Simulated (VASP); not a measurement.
# TiCo: single point with PBE

TiCo:

```
Ti Co
1.0
     2.93549    0.00000    0.00000
     0.00000    2.93549    0.00000
     0.00000    0.00000    2.93549
Ti Co
1 1
Direct
  0.00000 0.00000 0.00000
  0.50000 0.50000 0.50000
```

```json
{
 "Program": "VASP 6.6.1",
 "Task": "single point",
 "Functional": "PBE",
 "Potentials or basis": "VASP PAW PBE potentials, release 64 (Ti_sv, Co)",
 "Cutoff": "520 eV",
 "k mesh": "13 × 13 × 13",
 "Occupations": "fermi-dirac, width 0.03 eV",
 "Spin": "collinear spin, ferrimagnetic start",
 "Starting moments": "[-1.0, 2.0] μB",
 "Dipole correction": "no",
 "Further INCAR settings": "ALGO = Normal; EDIFF = 1e-06; NBANDS = 22"
}
```

```json
{"Pressure": "8.9 GPa", "Net moment": "0.85 μB per cell", "Site moments": "Ti +0.00; Co +0.88 μB", "Valence electrons inside the program's atomic spheres": "Ti 10.36; Co 8.38"}
```

Levels at points of the mesh, in eV from the Fermi level:
Spin up:
```csv
k point,band 9,band 10,band 11,band 12,band 13,band 14
"(0.00, 0.00, 0.00)",-1.93,-1.93,0.53,0.53,2.85,2.85
```
Spin down:
```tsv
k point	band 8	band 9	band 10	band 11	band 12	band 13
(0.00, 0.00, 0.00)	-1.42	-1.42	-1.42	1.08	1.08	2.96
```

It took 63 s on 1 thread of Intel Xeon 8481C (shared host), peak memory 0.2 GiB.

Caveat: the cell stands under pressure.
